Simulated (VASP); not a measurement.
# Si8N (a cell with a defect) in VASP: a series of runs

The runs below take Si8N (a cell with a defect) through single point, with PBE.

All numbers are computed with VASP 6.6.1; they aren't measurements. Logs are shortened: lines on timing, memory, paths and dates and some standing lists are left out, and cuts for length are marked.

## (1) The cell of the first run

The cell holds a defect, 9 atoms: a = 5.770 Å, b = 5.770 Å, c = 5.770 Å, α = 109.85°, β = 109.85°, γ = 109.85°.

## (2) Single point, PBE

Input file INCAR:

```
ALGO = Normal ; EDIFF = 1E-6
ENCUT = 520 ; GGA = PE
GGA_COMPAT = False ; ISIF = 2
ISMEAR = 0 ; LASPH = True
LCHARG = True ; LELF = True
LREAL = False ; LVHAR = True
LWAVE = False ; NBANDS = 28
NELM = 120 ; PREC = Accurate
SIGMA = 0.15
```

Input file KPOINTS:

```
k-points
0
Gamma
  6 6 6
```

Input file POSCAR:

```
Si8N
1.0
    4.7218258405      2.7261474201      1.8874557466
   -4.7218258405      2.7261474201      1.8874557466
    0.0000000000     -5.4522948402      1.8874557466
Si N
8 1
Direct
    0.0198044603      0.7179030939      0.5216794332
    0.9801955397      0.2820969061      0.4783205668
    0.7140043589      0.7140043589      0.7140043589
    0.2820969061      0.4783205668      0.9801955397
    0.4783205668      0.9801955397      0.2820969061
    0.7179030939      0.5216794332      0.0198044603
    0.2859956411      0.2859956411      0.2859956411
    0.5216794332      0.0198044603      0.7179030939
   -0.1154302395      0.3550127665     -0.9801955397
```

Potentials or basis: VASP PAW PBE potentials, release 64 (Si, N).

Launch:

```sh
$ cat potpaw_PBE.64/Si/POTCAR potpaw_PBE.64/N/POTCAR > POTCAR
$ mpirun -np 1 vasp_std > vasp.out
```

OUTCAR:

```text
EDIFF = 1E-6
   ENCUT = 520
   GGA = PE
   ISIF = 2
   ISMEAR = 0
   LASPH = True
   LREAL = False
   NELM = 120
   PREC = Accurate

 ion  position               nearest neighbor table
   1  0.020  0.718  0.522-   2 2.36   3 2.38   8 2.39   6 2.39
   2  0.980  0.282  0.478-   1 2.36   7 2.38   5 2.39   4 2.39
   3  0.714  0.714  0.714-   8 2.38   1 2.38   6 2.38   7 2.42
   4  0.282  0.478  0.980-   9 2.28   6 2.36   7 2.38   5 2.39   2 2.39
   5  0.478  0.980  0.282-   8 2.36   7 2.38   4 2.39   2 2.39
   6  0.718  0.522  0.020-   9 1.57   4 2.36   3 2.38   8 2.39   1 2.39
   7  0.286  0.286  0.286-   5 2.38   2 2.38   4 2.38   3 2.42
   8  0.522  0.020  0.718-   9 1.91   5 2.36   3 2.38   6 2.39   1 2.39
   9  0.885  0.355  0.020-   6 1.57   8 1.91   4 2.28

  LATTYP: Found a trigonal (rhomboedric) cell.
 ALAT       =     5.7697494070
 COS(alpha) =    -0.3394793489

  Lattice vectors:

 A1 = (   4.7218258405,   2.7261474201,   1.8874557466)
 A2 = (  -4.7218258405,   2.7261474201,   1.8874557466)
 A3 = (   0.0000000000,  -5.4522948402,   1.8874557466)

Analysis of symmetry for initial positions (statically):
=====================================================================
 Subroutine PRICEL returns:
 Original cell was already a primitive cell.

 Routine SETGRP: Setting up the symmetry group for a
 trigonal (rhombohedral) supercell.

 Subroutine GETGRP returns: Found  1 space group operations
 (whereof  1 operations were pure point group operations)
 out of a pool of 12 trial point group operations.

The static configuration has the point symmetry C_1 .

Analysis of symmetry for dynamics (positions and initial velocities):
=====================================================================
 Subroutine PRICEL returns:
 Original cell was already a primitive cell.

 Routine SETGRP: Setting up the symmetry group for a
 trigonal (rhombohedral) supercell.

 Subroutine GETGRP returns: Found  1 space group operations
 (whereof  1 operations were pure point group operations)
 out of a pool of 12 trial point group operations.

The dynamic configuration has the point symmetry C_1 .

 Subroutine INISYM returns: Found  1 space group operations
 (whereof  1 operations are pure point group operations),
 and found     1 'primitive' translations

----------------------------------------------------------------------------------------

                                     Primitive cell

  volume of cell :     145.7764

  direct lattice vectors                    reciprocal lattice vectors
     4.721825841  2.726147420  1.887455747     0.105891241  0.061136337  0.176604582
    -4.721825841  2.726147420  1.887455747    -0.105891241  0.061136337  0.176604582
     0.000000000 -5.452294840  1.887455747     0.000000000 -0.122272673  0.176604582

  length of vectors
     5.769749407  5.769749407  5.769749407     0.214801734  0.214801734  0.214801734

  position of ions in fractional coordinates (direct lattice)
     0.019804460  0.717903094  0.521679433
     0.980195540  0.282096906  0.478320567
     0.714004359  0.714004359  0.714004359
     0.282096906  0.478320567  0.980195540
     0.478320567  0.980195540  0.282096906
     0.717903094  0.521679433  0.019804460
     0.285995641  0.285995641  0.285995641
     0.521679433  0.019804460  0.717903094
     0.884569760  0.355012767  0.019804460

  ion indices of the primitive-cell ions
   primitive index   ion index
                 1           1
                 2           2
                 3           3
                 4           4
                 5           5
                 6           6
                 7           7
                 8           8
                 9           9

----------------------------------------------------------------------------------------

 KPOINTS: k-points

Automatic generation of k-mesh.
 Grid dimensions read from file:
 generate k-points for:    6    6    6

 Generating k-lattice:

  Cartesian coordinates                     Fractional coordinates (reciprocal lattice)
     0.017648540  0.010189389  0.029434097     0.166666667  0.000000000  0.000000000
    -0.017648540  0.010189389  0.029434097     0.000000000  0.166666667  0.000000000
     0.000000000 -0.020378779  0.029434097     0.000000000  0.000000000  0.166666667

  Length of vectors
     0.035800289  0.035800289  0.035800289

  Shift w.r.t. Gamma in fractional coordinates (k-lattice)
     0.000000000  0.000000000  0.000000000

 Subroutine IBZKPT returns following result:
 ===========================================

 Found    112 irreducible k-points:

 Following reciprocal coordinates:
            Coordinates               Weight
  0.000000  0.000000  0.000000      1.000000
  0.166667  0.000000 -0.000000      2.000000
  0.000000  0.166667 -0.000000      2.000000
 -0.000000 -0.000000  0.166667      2.000000
  0.333333  0.000000  0.000000      2.000000
  0.000000  0.333333  0.000000      2.000000
[... 16 lines left out ...]
 -0.166667  0.500000  0.000000      2.000000
  0.166667  0.000000  0.500000      2.000000
 [... further k-points ...]
   k-points           NKPTS =    112   k-points in BZ     NKDIM =    112   number of bands    NBANDS=     28
   number of dos      NEDOS =    301   number of ions     NIONS =      9
   total plane-waves  NPLWV = 110592
   dimension x,y,z NGX =    48 NGY =   48 NGZ =   48
   dimension x,y,z NGXF=    96 NGYF=   96 NGZF=   96
   ions per type =               8   1
   NGX,Y,Z   is equivalent  to a cutoff of  13.83, 13.83, 13.83 a.u.
   NGXF,Y,Z  is equivalent  to a cutoff of  27.66, 27.66, 27.66 a.u.
 SYSTEM =  unknown system
   PREC   = accura    normal or accurate (medium, high low for compatibility)
   ISTART =      0    job   : 0-new  1-cont  2-samecut
   ICHARG =      2    charge: 1-file 2-atom 10-const
   ISPIN  =      1    spin polarized calculation?
   LNONCOLLINEAR =      F non collinear calculations
   LSORBIT =      F    spin-orbit coupling
   LASPH  =      T    aspherical Exc in radial PAW
   ENCUT  =  520.0 eV  38.22 Ry    6.18 a.u.  10.73 10.73 10.73*2*pi/ulx,y,z
   NELM   =    120;   NELMIN=  2; NELMDL= -5     # of ELM steps
   EDIFF  = 0.1E-05   stopping-criterion for ELM
   LREAL  =      F    real-space projection
   EDIFFG = 0.1E-04   stopping-criterion for IOM
   NSW    =      0    number of steps for IOM
   IBRION =     -1    ionic relax: 0-MD 1-quasi-New 2-CG
   NFREE  =      0    steps in history (QN), initial steepest desc. (CG)
   ISIF   =      2    stress and relaxation
   ISYM   =      2    0-nonsym 1-usesym 2-fastsym
   POTIM  = 0.5000    time-step for ionic-motion
   TEBEG  =    0.0;   TEEND  =   0.0 temperature during run
   PSTRESS=    0.0 pullay stress
   NELECT =      37.0000    total number of electrons
   NUPDOWN=      -1.0000    fix difference up-down
   EMIN   =  10.00;   EMAX   =-10.00  energy-range for DOS
   EFERMI =   0.00;   METHOD = LEGACY
   ISMEAR =     0;   SIGMA  =   0.15  broadening in eV -4-tet -1-fermi 0-gaus
   EFERMI_NEDOS =   21; number of points for ismear=-14 and -15
   IALGO  =     38    algorithm
   IMIX   =      4    mixing-type and parameters
     AMIX     =   0.40;   BMIX     =  1.00
     AMIX_MAG =   1.60;   BMIX_MAG =  1.00
  volume/ion in A,a.u.               =      16.20       109.31
  Fermi-wavevector in a.u.,A,eV,Ry     =   1.036525  1.958748 14.617873  1.074383
  Thomas-Fermi vector in A             =   2.170919
   LORBIT       =      0    0 simple, 1 ext, 2 COOP (PROOUT), +10 PAW based schemes
   GGA     = PE    functional components
   LHFCALC =     F    Hartree Fock is set to
   AEXX    =    0.0000 exact exchange contribution
   IVDW    =     0    specifies the selected vdW correction
   LEPSILON=     F    determine dielectric tensor
   LRPA    =     F    only Hartree local field effects (RPA)
 non-spin polarized calculation
 Gauss-broadening in eV      SIGMA  =   0.15
  energy-cutoff  :      520.00
  volume of cell :      145.78
 maximum number of plane-waves:      3961
 NGX is ok and might be reduce to    48

 number of electron      36.9999999 magnetization

 Free energy of the ion-electron system (eV)
  ---------------------------------------------------
  ext. energy  EPLUGINS =         0.00000000
  ---------------------------------------------------
  free energy    TOTEN  =       -47.87468677 eV

  energy without entropy =      -47.83647287  energy(sigma->0) =      -47.85557982

 E-fermi :   7.1697     XC(G=0): -10.2691

 val. band max:        7.1685925621   @ k =  -0.3333   0.5000   0.1667
 cond. band min:       7.1723940408   @ k =  -0.3333   0.0000  -0.3333
 fundamental gap:      0.0038014787
 Fermi energy:         7.1696708559

 k-point     1 :       0.0000    0.0000    0.0000
  band No.  band energies     occupation
      1      -9.4685      2.00000
      2      -4.3707      2.00000
      3      -1.3638      2.00000
      4      -1.0978      2.00000
      5      -0.6465      2.00000
      6      -0.2126      2.00000
[... 20 lines left out ...]
     27      12.4539      0.00000
     28      12.6517      0.00000

 k-point     2 :       0.1667    0.0000   -0.0000
  band No.  band energies     occupation
      1      -9.4465      2.00000
      2      -4.3512      2.00000
      3      -1.6186      2.00000
      4      -1.5558      2.00000
      5      -0.6231      2.00000
      6      -0.2680      2.00000
[... 20 lines left out ...]
     27      12.0444      0.00000
     28      12.5182      0.00000

 k-point     3 :       0.0000    0.1667   -0.0000
  band No.  band energies     occupation
      1      -9.4499      2.00000
      2      -4.3070      2.00000
      3      -1.7410      2.00000
      4      -1.2814      2.00000
      5      -0.9203      2.00000
      6      -0.3374      2.00000
[... 616 lines left out ...]
      3      -2.9888      2.00000
      4      -2.1954      2.00000
      5      -0.9221      2.00000
      6      -0.1487      2.00000
[... 20 lines left out ...]
     27      11.6085      0.00000
     28      12.5903      0.00000

 k-point    24 :       0.1667    0.0000    0.5000
  band No.  band energies     occupation
      1      -9.3879      2.00000
      2      -4.0955      2.00000
      3      -2.8956      2.00000
      4      -1.5854      2.00000
      5      -1.0756      2.00000
      6      -0.2224      2.00000
[... 20 lines left out ...]
     27      11.8004      0.00000
     28      12.0496      0.00000

 [... further k-points ...]

------------------------ aborting loop because EDIFF is reached ----------------------------------------

  FORCE on cell =-STRESS in cart. coord.  units (eV):
  Direction    XX          YY          ZZ          XY          YZ          ZX
  --------------------------------------------------------------------------------------
  -------------------------------------------------------------------------------------
  Total       13.2204043      3.0145429      2.0270591     -1.1190541     -2.5967528     -3.1092225
  in kB      145.3007950     33.1317759     22.2786905    -12.2991285    -28.5399925    -34.1723663
  external PRESSURE =      66.9037538 kB  Pullay stress =       0.0000000 kB

 VOLUME and BASIS-vectors are now :
 -----------------------------------------------------------------------------
  energy-cutoff  :      520.00
  volume of cell :      145.78
      direct lattice vectors                 reciprocal lattice vectors
     4.721825841  2.726147420  1.887455747     0.105891241  0.061136337  0.176604582
    -4.721825841  2.726147420  1.887455747    -0.105891241  0.061136337  0.176604582
     0.000000000 -5.452294840  1.887455747     0.000000000 -0.122272673  0.176604582

 POSITION                                       TOTAL-FORCE (eV/Angst)
 -----------------------------------------------------------------------------------
     -3.29630     -0.83325      2.37704        -0.917975     -0.903746      0.635094
      3.29630      0.83325      3.28533         0.376694      0.125143      0.085216
      0.00000      0.00000      4.04295        -0.091237     -0.125614     -0.123894
     -0.92653     -3.27130      3.28533        -0.667483     -0.985774     -0.837628
     -2.36977      2.43805      3.28533         0.011802      0.315181      0.168671
      0.92653      3.27130      2.37704        -5.930698      0.921991      1.867594
      0.00000      0.00000      1.61941         0.516810     -0.191097      0.058544
      2.36977     -2.43805      2.37704         1.646605      0.246982      0.389004
      2.50048      3.27130      2.37704         5.055482      0.596934     -2.242602
 -----------------------------------------------------------------------------------
    total drift:                               -0.000215     -0.000191     -0.000038

  FREE ENERGIE OF THE ION-ELECTRON SYSTEM (eV)
  ---------------------------------------------------
  free  energy   TOTEN  =       -47.8746867747 eV

  energy  without entropy=      -47.8364728735  energy(sigma->0) =      -47.85557982
```

It took 16 min on 1 thread of Oxide Virtual Turin-like, shared host; peak memory 0.5 GiB.

What came out:

```
Free energy            : -47.8747 eV
Pressure               : 6.7 GPa
Largest force          : 6.286 eV/Å
Band gap on the k mesh : zero (an odd number of electrons rules out a gap without spin polarisation)
```

Forces on the atoms (eV/Å):
```
Si  -0.918 -0.904  0.635
Si   0.377  0.125  0.085
Si  -0.091 -0.126 -0.124
Si  -0.667 -0.986 -0.838
Si   0.012  0.315  0.169
Si  -5.931  0.922  1.868
Si   0.517 -0.191  0.059
Si   1.647  0.247  0.389
N    5.055  0.597 -2.243
```

Stress tensor (GPa, compression positive):
```
14.53 -1.23 -3.42
-1.23  3.31 -2.85
-3.42 -2.85  2.23
```

Levels at points of the mesh, in eV from the Fermi level:
| k point | band 16 | band 17 | band 18 | band 19 | band 20 | band 21 | band 22 | band 23 |
| --- | --- | --- | --- | --- | --- | --- | --- | --- |
| (0.00, 0.00, 0.00) | -1.40 | -1.11 | -0.85 | 0.74 | 1.47 | 2.80 | 3.12 | 3.43 |
| (0.50, 0.00, 0.00) | -1.59 | -1.37 | -0.30 | 0.11 | 1.13 | 1.42 | 1.99 | 2.60 |
| (0.00, 0.50, 0.00) | -1.35 | -0.78 | -0.73 | -0.04 | 0.34 | 0.75 | 2.28 | 2.75 |
| (0.00, 0.00, 0.50) | -1.19 | -0.99 | -0.56 | -0.16 | 0.94 | 1.53 | 2.31 | 2.44 |
| (0.50, 0.50, 0.00) | -1.81 | -1.39 | -1.03 | -0.13 | 1.34 | 1.44 | 1.86 | 2.54 |
| (0.50, 0.00, 0.50) | -1.54 | -1.03 | -0.78 | -0.68 | 1.01 | 1.59 | 1.85 | 2.28 |
| (0.00, 0.50, 0.50) | -1.83 | -1.18 | -0.68 | -0.13 | 0.96 | 1.49 | 1.75 | 2.28 |
| (0.50, 0.50, 0.50) | -0.66 | -0.53 | -0.11 | 0.45 | 1.64 | 2.47 | 2.82 | 3.03 |

Caveat: an odd number of electrons without spin polarisation forces a metal; a magnetic or distorted state may lie lower.

[end of part 1 of 2]
